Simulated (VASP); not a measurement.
# Mg3BiSb (Cm) in VASP: notebook

The runs below take Mg3BiSb through single point, relaxation of cell and atoms, with PBEsol, HSE06, r2SCAN.

All numbers are computed with VASP 6.6.1; they aren't measurements. Logs are shortened: lines on timing, memory, paths and dates and some standing lists are left out, and cuts for length are marked.

## (1) The cell of the first run

It takes space group Cm (No. 8, monoclinic). The conventional cell has a = 7.976 Å, b = 13.798 Å, c = 7.268 Å, α = 90.00°, β = 90.04°, γ = 90.00°. Mg (site symmetry 1) has 2 Sb at 2.84 Å and 2 Bi at 2.90 to 3.01 Å and 6 Mg at 3.26 to 3.83 Å within 3.9 Å. Mg (site symmetry m) has 3 Sb at 2.84 to 2.94 Å and 1 Bi at 2.91 Å and 6 Mg at 3.24 to 3.74 Å within 3.8 Å. Within 4.0 Å of Mg (site symmetry m) lie 1 Sb at 2.83 Å and 3 Bi at 2.89 to 3.00 Å and 6 Mg at 3.25 to 3.93 Å. Mg (site symmetry 1) has 2 Sb at 2.83 to 2.93 Å and 2 Bi at 2.90 Å and 6 Mg at 3.24 to 3.84 Å within 3.9 Å. Within 4.0 Å of Mg (site symmetry 1) lie 3 Sb at 3.06 to 3.15 Å and 3 Bi at 3.08 to 3.17 Å and 6 Mg at 3.72 to 3.84 Å. Within 4.0 Å of Mg (site symmetry m) lie 3 Sb at 3.02 to 3.05 Å and 3 Bi at 3.16 to 3.21 Å and 6 Mg at 3.64 to 3.93 Å. Bi (site symmetry 1) has 7 Mg at 2.89 to 3.17 Å within 3.8 Å. Bi (site symmetry m) has 7 Mg at 2.90 to 3.21 Å within 3.8 Å.

## (2) Single point, PBEsol

Input file INCAR:

```
  PREC = Accurate
  ENCUT = 520
  EDIFF = 1E-7
  ISMEAR = 0
  SIGMA = 0.01
  LREAL = Auto
  LASPH = True
  NELM = 60
  ALGO = Normal
  ISIF = 2
  LWAVE = False
  LCHARG = False
  GGA = PS
  NBANDS = 52
  KPAR = 4
```

Input file KPOINTS:

```
Automatic mesh
0
Gamma
  6 6 6
```

Input file POSCAR:

```
Mg3BiSb
1.0
    0.0000000000      0.0026569319      7.2682503122
    6.8988701977      3.9881547663      0.0014603990
   -6.8988701977      3.9881547663      0.0014603990
Mg Bi Sb
9 3 3
Direct
    0.6316219506      0.3333224939      0.3369042664
    0.6316219506      0.6702375997     -0.0000108394
    0.6316562972     -0.0029069598      0.6637597069
    0.3726385805      0.3296660343      0.9963327010
    0.3708444159      0.6696940213      0.6668243586
    0.3708444159      0.0001576919      0.3363606880
   -0.0016840760     -0.0091516223     -0.0101443529
   -0.0016840760      0.3231889804      0.6575150443
   -0.0018179341      0.6856140407      0.3522807073
    0.2175773647      0.3338712421      0.3324317563
    0.2175773647      0.6657650896      0.0005379087
    0.7847108178      0.3339122444      1.0005789110
    0.2274178976      0.0007677121      0.6674343788
    0.7743375152      0.6662034382      0.6663246602
    0.7743375152     -0.0003420064      0.3328701048
```

Potentials or basis: VASP PAW PBE potentials, release 64 (Mg, Bi_d, Sb).

Launch:

```sh
$ cat potpaw_PBE.64/Mg/POTCAR potpaw_PBE.64/Bi_d/POTCAR potpaw_PBE.64/Sb/POTCAR > POTCAR
$ mpirun -np 4 vasp_std > vasp.out
```

OUTCAR:

```text
PREC = Accurate
   ENCUT = 520
   EDIFF = 1E-7
   ISMEAR = 0
   LREAL = Auto
   LASPH = True
   NELM = 60
   ISIF = 2
   GGA = PS

 ion  position               nearest neighbor table
   1  0.632  0.333  0.337-  14 2.84  15 2.84  12 2.90  10 3.01   6 3.26   5 3.26   4 3.29
   2  0.632  0.670  1.000-  15 2.84  14 2.84  12 2.90  11 3.01   5 3.26   6 3.26   4 3.29
   3  0.632  0.997  0.664-  14 2.84  15 2.84  12 2.91  13 2.94   5 3.24   6 3.24   4 3.25   9 3.64

   4  0.373  0.330  0.996-  13 2.83  10 2.89  11 2.89  12 3.00   3 3.25   1 3.29   2 3.29
   5  0.371  0.670  0.667-  13 2.83  10 2.90  11 2.90  14 2.93   3 3.24   2 3.26   1 3.26
   6  0.371  0.000  0.336-  13 2.83  11 2.90  10 2.90  15 2.93   3 3.24   1 3.26   2 3.26
   7  0.998  0.991  0.990-  14 3.06  11 3.08  13 3.10  12 3.11  15 3.15  10 3.17
   8  0.998  0.323  0.658-  15 3.06  10 3.08  13 3.10  12 3.11  14 3.15  11 3.17
   9  0.998  0.686  0.352-  13 3.02  15 3.05  14 3.05  11 3.16  10 3.16  12 3.21   3 3.64
  10  0.218  0.334  0.332-   4 2.89   5 2.90   6 2.90   1 3.01   8 3.08   9 3.16   7 3.17
  11  0.218  0.666  0.001-   4 2.89   6 2.90   5 2.90   2 3.01   7 3.08   9 3.16   8 3.17
  12  0.785  0.334  0.001-   2 2.90   1 2.90   3 2.91   4 3.00   8 3.11   7 3.11   9 3.21
  13  0.227  0.001  0.667-   4 2.83   5 2.83   6 2.83   3 2.94   9 3.02   7 3.10   8 3.10
  14  0.774  0.666  0.666-   1 2.84   2 2.84   3 2.84   5 2.93   9 3.05   7 3.06   8 3.15
  15  0.774  1.000  0.333-   2 2.84   1 2.84   3 2.84   6 2.93   9 3.05   8 3.06   7 3.15

  LATTYP: Found a base centered monoclinic cell.
 ALAT       =     7.9763100674
 B/A-ratio  =     1.7298400236
 C/A-ratio  =     0.9112297211
 COS(beta)  =    -0.0007317372

  Lattice vectors:

 A1 = (  -6.8988701977,  -3.9881547663,  -0.0014603990)
 A2 = (   6.8988701977,  -3.9881547663,  -0.0014603990)
 A3 = (   0.0000000000,   0.0026569319,   7.2682503122)

Analysis of symmetry for initial positions (statically):
=====================================================================
 Subroutine PRICEL returns:
 Original cell was already a primitive cell.

 Routine SETGRP: Setting up the symmetry group for a
 base centered monoclinic supercell.

 Subroutine GETGRP returns: Found  2 space group operations
 (whereof  1 operations were pure point group operations)
 out of a pool of  4 trial point group operations.

The static configuration has the point symmetry C_1 .
 The point group associated with its full space group is C_1h.

Analysis of symmetry for dynamics (positions and initial velocities):
=====================================================================
 Subroutine PRICEL returns:
 Original cell was already a primitive cell.

 Routine SETGRP: Setting up the symmetry group for a
 base centered monoclinic supercell.

 Subroutine GETGRP returns: Found  2 space group operations
 (whereof  1 operations were pure point group operations)
 out of a pool of  4 trial point group operations.

The dynamic configuration has the point symmetry C_1 .
 The point group associated with its full space group is C_1h.

 Subroutine INISYM returns: Found  2 space group operations
 (whereof  1 operations are pure point group operations),
 and found     1 'primitive' translations

----------------------------------------------------------------------------------------

                                     Primitive cell

  volume of cell :     399.9538

  direct lattice vectors                    reciprocal lattice vectors
     0.000000000  0.002656932  7.268250312     0.000000000 -0.000050381  0.137584713
     6.898870198  3.988154766  0.001460399     0.072475635  0.125371280 -0.000045830
    -6.898870198  3.988154766  0.001460399    -0.072475635  0.125371280 -0.000045830

  length of vectors
     7.268250798  7.968675585  7.968675585     0.137584722  0.144812560  0.144812560

  position of ions in fractional coordinates (direct lattice)
     0.631621951  0.333322494  0.336904266
     0.631621951  0.670237600  0.999989161
     0.631656297  0.997093040  0.663759707
     0.372638581  0.329666034  0.996332701
     0.370844416  0.669694021  0.666824359
     0.370844416  0.000157692  0.336360688
     0.998315924  0.990848378  0.989855647
     0.998315924  0.323188980  0.657515044
     0.998182066  0.685614041  0.352280707
     0.217577365  0.333871242  0.332431756
     0.217577365  0.665765090  0.000537909
     0.784710818  0.333912244  0.000578911
     0.227417898  0.000767712  0.667434379
     0.774337515  0.666203438  0.666324660
     0.774337515  0.999657994  0.332870105

  ion indices of the primitive-cell ions
   primitive index   ion index
                 1           1
                 2           2
                 3           3
                 4           4
                 5           5
                 6           6
                 7           7
                 8           8
                 9           9
                10          10
                11          11
                12          12
                13          13
                14          14
                15          15

----------------------------------------------------------------------------------------

 KPOINTS: Automatic mesh

Automatic generation of k-mesh.
 Grid dimensions read from file:
 generate k-points for:    6    6    6

 Generating k-lattice:

  Cartesian coordinates                     Fractional coordinates (reciprocal lattice)
     0.000000000 -0.000008397  0.022930786     0.166666667 -0.000000000 -0.000000000
     0.012079273  0.020895213 -0.000007638    -0.000000000  0.166666667 -0.000000000
    -0.012079273  0.020895213 -0.000007638    -0.000000000 -0.000000000  0.166666667

  Length of vectors
     0.022930787  0.024135427  0.024135427

  Shift w.r.t. Gamma in fractional coordinates (k-lattice)
     0.000000000  0.000000000  0.000000000

 Subroutine IBZKPT returns following result:
 ===========================================

 Found     68 irreducible k-points:

 Following reciprocal coordinates:
            Coordinates               Weight
  0.000000  0.000000  0.000000      1.000000
  0.166667  0.000000  0.000000      2.000000
  0.333333 -0.000000 -0.000000      2.000000
  0.500000 -0.000000 -0.000000      1.000000
  0.000000  0.166667  0.000000      4.000000
  0.166667  0.166667  0.000000      4.000000
[... 16 lines left out ...]
  0.333333  0.166667  0.166667      2.000000
  0.500000  0.166667  0.166667      2.000000
 [... further k-points ...]
   k-points           NKPTS =     68   k-points in BZ     NKDIM =     68   number of bands    NBANDS=     52
   number of dos      NEDOS =    301   number of ions     NIONS =     15
   total plane-waves  NPLWV = 194400
   dimension x,y,z NGX =    54 NGY =   60 NGZ =   60
   dimension x,y,z NGXF=   108 NGYF=  120 NGZF=  120
   ions per type =               9   3   3
   NGX,Y,Z   is equivalent  to a cutoff of  12.35, 12.52, 12.52 a.u.
   NGXF,Y,Z  is equivalent  to a cutoff of  24.70, 25.03, 25.03 a.u.
 SYSTEM =  unknown system
   PREC   = accura    normal or accurate (medium, high low for compatibility)
   ISTART =      0    job   : 0-new  1-cont  2-samecut
   ICHARG =      2    charge: 1-file 2-atom 10-const
   ISPIN  =      1    spin polarized calculation?
   LNONCOLLINEAR =      F non collinear calculations
   LSORBIT =      F    spin-orbit coupling
   LASPH  =      T    aspherical Exc in radial PAW
   ENCUT  =  520.0 eV  38.22 Ry    6.18 a.u.  13.51 14.82 14.82*2*pi/ulx,y,z
   NELM   =     60;   NELMIN=  2; NELMDL= -5     # of ELM steps
   EDIFF  = 0.1E-06   stopping-criterion for ELM
   LREAL  =      T    real-space projection
   EDIFFG = 0.1E-05   stopping-criterion for IOM
   NSW    =      0    number of steps for IOM
   IBRION =     -1    ionic relax: 0-MD 1-quasi-New 2-CG
   NFREE  =      0    steps in history (QN), initial steepest desc. (CG)
   ISIF   =      2    stress and relaxation
   ISYM   =      2    0-nonsym 1-usesym 2-fastsym
   POTIM  = 0.5000    time-step for ionic-motion
   TEBEG  =    0.0;   TEEND  =   0.0 temperature during run
   PSTRESS=    0.0 pullay stress
   NELECT =      78.0000    total number of electrons
   NUPDOWN=      -1.0000    fix difference up-down
   EMIN   =  10.00;   EMAX   =-10.00  energy-range for DOS
   EFERMI =   0.00;   METHOD = LEGACY
   ISMEAR =     0;   SIGMA  =   0.01  broadening in eV -4-tet -1-fermi 0-gaus
   EFERMI_NEDOS =   21; number of points for ismear=-14 and -15
   IALGO  =     38    algorithm
   IMIX   =      4    mixing-type and parameters
     AMIX     =   0.40;   BMIX     =  1.00
     AMIX_MAG =   1.60;   BMIX_MAG =  1.00
  volume/ion in A,a.u.               =      26.66       179.93
  Fermi-wavevector in a.u.,A,eV,Ry     =   0.949372  1.794053 12.263030  0.901307
  Thomas-Fermi vector in A             =   2.077649
   LORBIT       =      0    0 simple, 1 ext, 2 COOP (PROOUT), +10 PAW based schemes
   GGA     = PS    functional components
   LHFCALC =     F    Hartree Fock is set to
   AEXX    =    0.0000 exact exchange contribution
   IVDW    =     0    specifies the selected vdW correction
   LEPSILON=     F    determine dielectric tensor
   LRPA    =     F    only Hartree local field effects (RPA)
 non-spin polarized calculation
 Gauss-broadening in eV      SIGMA  =   0.01
  energy-cutoff  :      520.00
  volume of cell :      399.95
 maximum number of plane-waves:     10814
   NGX = 27   NGY = 29   NGZ = 29

 number of electron      77.9999987 magnetization

 Free energy of the ion-electron system (eV)
  ---------------------------------------------------
  ext. energy  EPLUGINS =         0.00000000
  ---------------------------------------------------
  free energy    TOTEN  =       -46.72143601 eV

  energy without entropy =      -46.72143600  energy(sigma->0) =      -46.72143600

 E-fermi :   4.5879     XC(G=0):  -9.0087

 val. band max:        4.5578313816   @ k =   0.0000   0.0000   0.0000
 cond. band min:       4.6191001002   @ k =   0.3333   0.3333   0.3333
 fundamental gap:      0.0612687185
 Fermi energy:         4.5879264628

 k-point     1 :       0.0000    0.0000    0.0000
  band No.  band energies     occupation
      1     -17.5736      2.00000
      2     -17.5687      2.00000
      3     -17.5517      2.00000
      4     -17.5507      2.00000
      5     -17.5503      2.00000
      6     -17.5452      2.00000
[... 43 lines left out ...]
     50       8.7089      0.00000
     51       8.7223      0.00000

 k-point     2 :       0.1667    0.0000    0.0000
  band No.  band energies     occupation
      1     -17.5736      2.00000
      2     -17.5687      2.00000
      3     -17.5522      2.00000
      4     -17.5507      2.00000
      5     -17.5499      2.00000
      6     -17.5452      2.00000
[... 43 lines left out ...]
     50       8.2913      0.00000
     51       8.5077      0.00000

 k-point     3 :       0.3333   -0.0000   -0.0000
  band No.  band energies     occupation
      1     -17.5735      2.00000
      2     -17.5687      2.00000
      3     -17.5528      2.00000
      4     -17.5506      2.00000
      5     -17.5493      2.00000
      6     -17.5452      2.00000
[... 1123 lines left out ...]
     50       7.5685      0.00000
     51       7.9376      0.00000

 k-point    24 :       0.5000    0.1667    0.1667
  band No.  band energies     occupation
      1     -17.5734      2.00000
      2     -17.5687      2.00000
      3     -17.5532      2.00000
      4     -17.5504      2.00000
      5     -17.5496      2.00000
      6     -17.5453      2.00000
[... 43 lines left out ...]
     50       7.5898      0.00000
     51       7.7912      0.00000

 [... further k-points ...]

 [bands above 51 left out]

------------------------ aborting loop because EDIFF is reached ----------------------------------------

  FORCE on cell =-STRESS in cart. coord.  units (eV):
  Direction    XX          YY          ZZ          XY          YZ          ZX
  --------------------------------------------------------------------------------------
  -------------------------------------------------------------------------------------
  Total       -0.0321147     -0.0311644     -0.0182502      0.0000000     -0.0027491      0.0000000
  in kB       -0.1286483     -0.1248415     -0.0731087      0.0000000     -0.0110128      0.0000000
  external PRESSURE =      -0.1088662 kB  Pullay stress =       0.0000000 kB

 VOLUME and BASIS-vectors are now :
 -----------------------------------------------------------------------------
  energy-cutoff  :      520.00
  volume of cell :      399.95
      direct lattice vectors                 reciprocal lattice vectors
     0.000000000  0.002656932  7.268250312     0.000000000 -0.000050381  0.137584713
     6.898870198  3.988154766  0.001460399     0.072475635  0.125371280 -0.000045830
    -6.898870198  3.988154766  0.001460399    -0.072475635  0.125371280 -0.000045830

 POSITION                                       TOTAL-FORCE (eV/Angst)
 -----------------------------------------------------------------------------------
     -0.02471      2.67465      4.59177         0.013782     -0.008084     -0.010242
     -2.27491      6.66280      4.59323        -0.013782     -0.008084     -0.010242
      2.29962      6.62542      4.59346        -0.000000      0.014623      0.003502
     -4.59925      5.28928      2.71037        -0.000000      0.015225      0.003482
      0.01980      5.33123      2.69734        -0.014775     -0.009282     -0.008189
     -2.31942      1.34307      2.69588         0.014775     -0.009282     -0.008189
      0.00685      7.90201      7.25890        -0.001440      0.005234      0.002903
     -2.30647      3.91385      7.25744         0.001440      0.005234      0.002903
      2.29962      4.14194      7.25655        -0.000000     -0.014191      0.001664
      0.00993      2.65790      1.58238         0.001573     -0.002798      0.003612
      4.58932      2.65790      1.58238        -0.001573     -0.002798      0.003612
      2.29962      1.33609      5.70396        -0.000000      0.014399      0.002044
     -4.59925      2.66550      1.65391        -0.000000      0.002054     -0.024149
     -0.00084      5.31639      5.63002        -0.000543     -0.001123      0.018644
      4.60008      5.31639      5.63002         0.000543     -0.001123      0.018644
 -----------------------------------------------------------------------------------
    total drift:                                0.000001      0.009989      0.005008

  FREE ENERGIE OF THE ION-ELECTRON SYSTEM (eV)
  ---------------------------------------------------
  free  energy   TOTEN  =       -46.7214360053 eV

  energy  without entropy=      -46.7214359991  energy(sigma->0) =      -46.72143600
```

Run time: 15 min. Hardware: 4 MPI ranks of Intel Xeon Platinum 8375C at 2.90GHz (Ice Lake), shared host; peak memory 1 GiB.

Results:

```
Free energy            : -46.7214 eV
Pressure               : 0.0 GPa
Largest force          : 0.024 eV/Å
Band gap on the k mesh : 0.06 eV (least direct gap 0.20 eV)
```

Forces on the atoms (eV/Å):
```
Mg   0.014 -0.008 -0.010
Mg  -0.014 -0.008 -0.010
Mg   0.000  0.015  0.004
Mg   0.000  0.015  0.003
Mg  -0.015 -0.009 -0.008
Mg   0.015 -0.009 -0.008
Mg  -0.001  0.005  0.003
Mg   0.001  0.005  0.003
Mg   0.000 -0.014  0.002
Bi   0.002 -0.003  0.004
Bi  -0.002 -0.003  0.004
Bi   0.000  0.014  0.002
Sb   0.000  0.002 -0.024
Sb  -0.001 -0.001  0.019
Sb   0.001 -0.001  0.019
```

Caveat: the PAW data sets were made with another functional, which shifts forces and pressure a little; spin-orbit coupling is left out, which moves the levels of the heavy elements. A k mesh can miss the band edges.

## (3) Single point, PBEsol

Input file INCAR:

```
SYSTEM = Mg3BiSb
  ALGO = Normal
  EDIFF = 1E-7
  ENCUT = 520
  GGA = PS
  ISIF = 2
  ISMEAR = 0
  KPAR = 4
  LASPH = .True.
  LCHARG = .False.
  LREAL = Auto
  LWAVE = .False.
  NBANDS = 52
  NELM = 80
  PREC = Accurate
  SIGMA = 0.01
```

Input file KPOINTS:

```
k-points
0
Gamma
  6 6 6
  0 0 0
```

POSCAR is that of step 2.

Potentials or basis: VASP PAW PBE potentials, release 64 (Mg, Bi_d, Sb).

Launch:

```sh
$ cat potpaw_PBE.64/Mg/POTCAR potpaw_PBE.64/Bi_d/POTCAR potpaw_PBE.64/Sb/POTCAR > POTCAR
$ mpirun -np 4 vasp_std > vasp.out
```

Wall time 17 min (4 MPI ranks of Intel Xeon Platinum 8375C at 2.90GHz (Ice Lake), shared host); peak memory 1 GiB.

The run converged. Its results:

```yaml
Free_energy: -46.7214 eV
Pressure: 0.0 GPa
Largest_force: 0.024 eV/Å
Band_gap_on_the_k_mesh: 0.06 eV (least direct gap 0.20 eV)
```

Forces in eV/Å, atoms in the order of the input:
```
Mg   0.014 -0.008 -0.010
Mg  -0.014 -0.008 -0.010
Mg   0.000  0.015  0.004
Mg   0.000  0.015  0.003
Mg  -0.015 -0.009 -0.008
Mg   0.015 -0.009 -0.008
Mg  -0.001  0.005  0.003
Mg   0.001  0.005  0.003
Mg   0.000 -0.014  0.002
Bi   0.002 -0.003  0.004
Bi  -0.002 -0.003  0.004
Bi   0.000  0.014  0.002
Sb   0.000  0.002 -0.024
Sb  -0.001 -0.001  0.019
Sb   0.001 -0.001  0.019
```

Levels at points of the mesh, in eV from the valence-band top:
```
           k point  band 37  band 38  band 39  band 40  band 41  band 42
(0.00, 0.00, 0.00)    -0.36    -0.35     0.00     0.20     0.21     0.46
(0.50, 0.00, 0.00)    -0.76    -0.65    -0.65     1.36     1.42     1.51
(0.00, 0.50, 0.00)    -0.97    -0.84    -0.78     0.26     1.57     1.58
(0.50, 0.50, 0.00)    -1.53    -1.49    -1.42     0.41     1.08     1.62
(0.00, 0.50, 0.50)    -0.89    -0.88    -0.84     0.27     1.56     1.58
(0.50, 0.50, 0.50)    -1.55    -1.51    -1.43     0.42     1.07     1.60
```

Caveat: the PAW data sets were made with another functional, which shifts forces and pressure a little; spin-orbit coupling is left out, which moves the levels of the heavy elements.

(Continued in part 2 of 3.)
